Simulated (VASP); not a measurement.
# ReP in VASP: a series of runs, part 2 of 2

VASP 6.6.1. The steps go on from the part before.

**4. Single point, PBEsol (15.00 Å³/atom)**

This run uses another cell than the first one, of 15.00 Å³/atom.

INCAR reads:

```
SYSTEM = ReP
PREC     = Accurate       ! precision mode
ENCUT    = 520            ! plane-wave cutoff, eV
EDIFF    = 1E-6           ! SCF threshold, eV
ISMEAR   = 0              ! smearing method
SIGMA    = 0.05           ! smearing width, eV
LREAL    = .FALSE.        ! projectors in reciprocal space
LASPH    = .TRUE.         ! aspherical terms in the spheres
NELM     = 60             ! most SCF steps
ALGO     = Normal         ! electronic algorithm
ISIF     = 2              ! what is computed and relaxed
LWAVE    = .FALSE.        ! write WAVECAR
LCHARG   = .FALSE.        ! write CHGCAR
GGA      = PS             ! functional
NBANDS   = 13             ! bands
```

KPOINTS reads:

```
Automatic mesh
0
G
  12 12 12
  0 0 0
```

POSCAR reads:

```
ReP
1.0
    0.0000000000      2.4661292035      2.4661292035
    2.4661292035      0.0000000000      2.4661292035
    2.4661292035      2.4661292035      0.0000000000
Re P
1 1
Direct
    0.5000000000      0.5000000000      0.5000000000
    0.0000000000      0.0000000000      0.0000000000
```

Potentials or basis: VASP PAW PBE potentials, release 64 (Re, P).

On the command line:

```
cat potpaw_PBE.64/Re/POTCAR potpaw_PBE.64/P/POTCAR > POTCAR
mpirun -np 1 vasp_std > vasp.out
```

OUTCAR:

```text
SYSTEM = ReP
   PREC = Accurate
   ENCUT = 520
   EDIFF = 1E-6
   ISMEAR = 0
   LREAL = .FALSE.
   LASPH = .TRUE.
   NELM = 60
   ISIF = 2
   GGA = PS

 ion  position               nearest neighbor table
   1  0.500  0.500  0.500-   2 2.47   2 2.47   2 2.47   2 2.47   2 2.47   2 2.47
   2  0.000  0.000  0.000-   1 2.47   1 2.47   1 2.47   1 2.47   1 2.47   1 2.47

  LATTYP: Found a face centered cubic cell.
 ALAT       =     4.9322584070

  Lattice vectors:

 A1 = (   0.0000000000,   2.4661292035,   2.4661292035)
 A2 = (   2.4661292035,   0.0000000000,   2.4661292035)
 A3 = (   2.4661292035,   2.4661292035,   0.0000000000)

Analysis of symmetry for initial positions (statically):
=====================================================================
 Subroutine PRICEL returns:
 Original cell was already a primitive cell.

 Routine SETGRP: Setting up the symmetry group for a
 face centered cubic supercell.

 Subroutine GETGRP returns: Found 48 space group operations
 (whereof 48 operations were pure point group operations)
 out of a pool of 48 trial point group operations.

The static configuration has the point symmetry O_h .

Analysis of symmetry for dynamics (positions and initial velocities):
=====================================================================
[... 178 lines left out ...]
     11      17.6532      0.00000
     12      22.1877      0.00000
     13      22.1877      0.00000
[... 354 lines left out ...]
  band No.  band energies     occupation
      1      -2.5856      2.00000
      2       0.7212      2.00000
      3       3.2266      2.00000
      4       3.4602      2.00000
      5       8.2777      2.00000
      6       8.3607      2.00000
      7       8.9136      0.00000
      8      12.2056      0.00000
      9      13.6313      0.00000
     10      13.7536      0.00000
     11      17.3088      0.00000
     12      17.8447      0.00000
     13      19.5024      0.00000

 [... further k-points ...]

------------------------ aborting loop because EDIFF is reached ----------------------------------------

  FORCE on cell =-STRESS in cart. coord.  units (eV):
  Direction    XX          YY          ZZ          XY          YZ          ZX
  --------------------------------------------------------------------------------------
  -------------------------------------------------------------------------------------
  Total       -1.3821875     -1.3821875     -1.3821875      0.0000000      0.0000000     -0.0000000
  in kB      -73.8244232    -73.8244232    -73.8244232      0.0000000      0.0000000     -0.0000000
  external PRESSURE =     -73.8244232 kB  Pullay stress =       0.0000000 kB

 VOLUME and BASIS-vectors are now :
 -----------------------------------------------------------------------------
  energy-cutoff  :      520.00
  volume of cell :       30.00
      direct lattice vectors                 reciprocal lattice vectors
     0.000000000  2.466129203  2.466129203    -0.202746879  0.202746879  0.202746879
     2.466129203  0.000000000  2.466129203     0.202746879 -0.202746879  0.202746879
     2.466129203  2.466129203  0.000000000     0.202746879  0.202746879 -0.202746879

 POSITION                                       TOTAL-FORCE (eV/Angst)
 -----------------------------------------------------------------------------------
      2.46613      2.46613      2.46613        -0.000000      0.000000     -0.000000
      0.00000      0.00000      0.00000         0.000000     -0.000000      0.000000
 -----------------------------------------------------------------------------------
    total drift:                                0.000000      0.000000      0.000000

  FREE ENERGIE OF THE ION-ELECTRON SYSTEM (eV)
  ---------------------------------------------------
  free  energy   TOTEN  =       -17.9307929208 eV

  energy  without entropy=      -17.9277391773  energy(sigma->0) =      -17.92926605
```

OSZICAR:

```text
N       E                     dE             d eps       ncg     rms          rms(c)
DAV:   1     0.196466599117E+02    0.19647E+02   -0.56095E+03  3101   0.986E+02
DAV:   2    -0.178888799968E+02   -0.37536E+02   -0.34662E+02  3151   0.202E+02
DAV:   3    -0.188372792672E+02   -0.94840E+00   -0.94306E+00  2679   0.330E+01
DAV:   4    -0.188412197474E+02   -0.39405E-02   -0.39289E-02  2790   0.152E+00
DAV:   5    -0.188413191096E+02   -0.99362E-04   -0.99342E-04  2667   0.231E-01    0.295E+01
DAV:   6    -0.180094373187E+02    0.83188E+00   -0.37452E+00  3156   0.404E+01    0.865E+00
DAV:   7    -0.179525587168E+02    0.56879E-01   -0.30733E-01  3150   0.102E+01    0.693E+00
DAV:   8    -0.179313622857E+02    0.21196E-01   -0.62504E-02  3188   0.481E+00    0.380E-01
DAV:   9    -0.179309038735E+02    0.45841E-03   -0.16821E-03  3048   0.723E-01    0.282E-01
DAV:  10    -0.179307984670E+02    0.10541E-03   -0.50297E-04  3103   0.457E-01    0.177E-02
DAV:  11    -0.179307944320E+02    0.40349E-05   -0.10124E-05  2841   0.323E-02    0.143E-02
DAV:  12    -0.179307930809E+02    0.13512E-05   -0.27490E-07  1556   0.145E-02    0.168E-03
DAV:  13    -0.179307929208E+02    0.16009E-06   -0.17660E-07  1226   0.381E-03
   1 F= -.17930793E+02 E0= -.17929266E+02  d E =-.305374E-02
```

Run time: 27 s. Hardware: 1 thread of AMD EPYC 7R13 (Zen 3), shared host; peak memory 0.14 GiB.

What came out:

* Free energy: -17.9308 eV
* Pressure: -7.4 GPa
* Band gap on the k mesh: zero (bands 6 and 7 overlap by 0.79 eV)

Levels at points of the mesh, in eV from the Fermi level:
```csv
k point,band 3,band 4,band 5,band 6,band 7,band 8,band 9,band 10
"(0.00, 0.00, 0.00)",-2.79,-2.79,-2.38,-2.38,-0.26,-0.26,-0.26,5.89
"(0.50, 0.00, 0.00)",-5.50,-5.50,-0.22,-0.22,0.57,3.32,6.23,6.23
"(0.50, 0.50, 0.00)",-4.71,-2.47,-2.47,-1.28,0.44,0.52,0.52,4.33
```

Caveat: the cell stands under tension; the PAW data sets were made with another functional, which shifts forces and pressure a little; spin-orbit coupling is left out, which moves the levels of the heavy elements.

**5. Single point, PBEsol**

This run uses another cell than the first one, of 14.42 Å³/atom.

INCAR reads:

```
ALGO = Normal
EDIFF = 1E-6
ENCUT = 520
GGA = PS
ISIF = 2
ISMEAR = 0
LASPH = T
LCHARG = T
LELF = T
LREAL = F
LVHAR = T
LWAVE = F
NBANDS = 13
NELM = 60
PREC = Accurate
SIGMA = 0.05
```

KPOINTS reads:

```
k-points
0
Gamma
  12 12 12
```

POSCAR reads:

```
ReP
1.0
    0.0365114689      2.4340979260      2.4340979260
    2.4340979260      0.0365114689      2.4340979260
    2.4706093949      2.4706093949      0.0000000000
Re P
1 1
Direct
    0.5000000000      0.5000000000      0.5000000000
    0.0000000000      0.0000000000      0.0000000000
```

On the command line:

```
cat potpaw_PBE.64/Re/POTCAR potpaw_PBE.64/P/POTCAR > POTCAR
mpirun -np 1 vasp_std > vasp.out
```

It took 99 s on 1 thread of Intel Xeon 8481C, shared host; peak memory 0.25 GiB.

It converged, with:

- Free energy: -17.9625 eV
- Pressure: 1.4 GPa
- Band gap on the k mesh: zero (bands 6 and 7 overlap by 0.82 eV)

Stress tensor (GPa, compression positive):
```
1.50 3.50 0.00
3.50 1.50 0.00
0.00 0.00 1.33
```

Levels at points of the mesh, in eV from the Fermi level:
```tsv
k point	band 3	band 4	band 5	band 6	band 7	band 8	band 9	band 10
(0.00, 0.00, 0.00)	-3.00	-2.84	-2.52	-2.52	-0.41	-0.26	-0.08	6.37
(0.50, 0.00, 0.00)	-5.92	-5.73	-0.27	-0.13	0.73	3.18	6.04	6.33
(0.50, 0.50, 0.00)	-5.02	-2.78	-2.30	-1.35	0.49	0.55	0.56	4.73
(0.00, 0.00, 0.50)	-5.77	-5.56	-0.38	-0.18	0.59	3.39	6.22	6.51
(0.50, 0.00, 0.50)	-5.03	-2.55	-2.54	-1.37	0.30	0.55	0.78	4.72
```

Caveat: the PAW data sets were made with another functional, which shifts forces and pressure a little; spin-orbit coupling is left out, which moves the levels of the heavy elements.

**6. Single point, PBEsol (14.71 Å³/atom)**

This run uses another cell than the first one, of 14.71 Å³/atom.

INCAR reads:

```
PREC     = Accurate       # precision mode
ENCUT    = 520            # plane-wave cutoff, eV
EDIFF    = 1E-6           # SCF threshold, eV
ISMEAR   = 0              # smearing method
SIGMA    = 0.05           # smearing width, eV
LREAL    = False          # projectors in reciprocal space
LASPH    = True           # aspherical terms in the spheres
NELM     = 60             # most SCF steps
ALGO     = Normal         # electronic algorithm
ISIF     = 2              # what is computed and relaxed
LWAVE    = False          # write WAVECAR
LCHARG   = False          # write CHGCAR
GGA      = PS             # functional
NBANDS   = 13             # bands
```

KPOINTS reads:

```
Automatic mesh
0
Gamma
  12 12 12
```

POSCAR reads:

```
ReP
1.0
    0.0000000000      2.4502182496      2.4502182496
    2.4502182496      0.0000000000      2.4502182496
    2.4502182496      2.4502182496      0.0000000000
Re P
1 1
Direct
    0.5000000000      0.5000000000      0.5000000000
    0.0000000000      0.0000000000      0.0000000000
```

Potentials or basis: VASP PAW PBE potentials, release 64 (Re, P).

On the command line:

```
cat potpaw_PBE.64/Re/POTCAR potpaw_PBE.64/P/POTCAR > POTCAR
mpirun -np 1 vasp_std > vasp.out
```

Run time: 30 s. Hardware: 1 thread of Intel Xeon 8481C, shared host; peak memory 0.17 GiB.

It converged, with:

| Property | Result |
| --- | --- |
| Free energy | -17.9496 eV |
| Pressure | -3.2 GPa |
| Band gap on the k mesh | zero (bands 6 and 7 overlap by 0.79 eV) |

Levels at points of the mesh, in eV from the Fermi level:
```tsv
k point	band 4	band 5	band 6	band 7	band 8	band 9
(0.00, 0.00, 0.00)	-2.89	-2.46	-2.46	-0.26	-0.26	-0.26
(0.50, 0.00, 0.00)	-5.63	-0.22	-0.22	0.60	3.30	6.25
(0.50, 0.50, 0.00)	-2.51	-2.51	-1.32	0.46	0.53	0.53
```

Caveat: the cell stands under tension; the PAW data sets were made with another functional, which shifts forces and pressure a little; spin-orbit coupling is left out, which moves the levels of the heavy elements.

**7. Overview**

```csv
cell,cutoff (eV),gap on the mesh (eV),pressure (GPa)
"a = 3.414 Å, angles 60.0°, 2 atoms, atomic positions A",600,none,8.2
"a = 3.442 Å, angles 60.0°, 2 atoms, atomic positions B",520,none,2.2
"a = 3.488 Å, angles 60.0°, 2 atoms, atomic positions A",520,none,-7.4
"a = 3.443, b = 3.443, c = 3.494 Å, angles 59.5, 59.5, 59.0°, 2 atoms, atomic positions A",520,none,1.4
"a = 3.465 Å, angles 60.0°, 2 atoms, atomic positions A",520,none,-3.2
```

Alike in all rows: task single point; level PBEsol; potentials or basis VASP PAW PBE potentials, release 64 (Re, P); no spin polarisation; k mesh 12 × 12 × 12; smearing gaussian 0.05 eV.

Caveats: the PAW data sets were made with another functional, which shifts forces and pressure a little; spin-orbit coupling is left out, which moves the levels of the heavy elements; the cell stands under tension (at least some runs); the cell stands under pressure (at least some runs).

Absolute energies hang on the potentials; compare differences alone.
